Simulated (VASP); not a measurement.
Wanted: the native input for a VASP 6.6.1 run.

```
Task                   : single point
Functional             : PBE
Potentials or basis    : VASP PAW PBE potentials, release 64 (Mg, Se)
Cutoff                 : 520 eV
k mesh                 : 2 × 2 × 2
Occupations            : gaussian, width 0.1 eV
Spin                   : no spin polarisation
Dipole correction      : no
Further INCAR settings : ALGO = Normal; EDIFF = 1e-06; NBANDS = 11
```

The structure of MgSe lies in POSCAR:

```
MgSe
1.0
    0.0000000000      2.9689276942      2.9689276942
    2.9689276942      0.0000000000      2.9689276942
    2.9689276942      2.9689276942      0.0000000000
Mg Se
1 1
Direct
    0.1089046394      0.4917297255      0.2864455075
    0.3668484423      0.7176751068      0.5474786413
```

One way to write it, as run:

INCAR

```
PREC = Accurate
ENCUT = 520
EDIFF = 1E-6
ISMEAR = 0
SIGMA = 0.1
LREAL = False
LASPH = True
NELM = 120
ALGO = Normal
ISIF = 2
LWAVE = False
LCHARG = False
GGA = PE
NBANDS = 11
GGA_COMPAT = False
```

KPOINTS

```
regular mesh
0
Gamma
  2 2 2
```

Potentials or basis: VASP PAW PBE potentials, release 64 (Mg, Se).

Launch:

```bash
$ cat potpaw_PBE.64/Mg/POTCAR potpaw_PBE.64/Se/POTCAR > POTCAR
$ mpirun -np 1 vasp_std > vasp.out
```

It gave:

```json
{
  "Pressure": "4.6 GPa",
  "Largest force": "0.360 eV/Å",
  "Band gap on the k mesh": "2.45 eV, direct"
}
```

Caveat: the k points lie up to 0.92 Å⁻¹ apart.

It used 11 s of CPU time on 1 thread of AMD EPYC 7R13 Processor (Zen 3), with other jobs on the host.
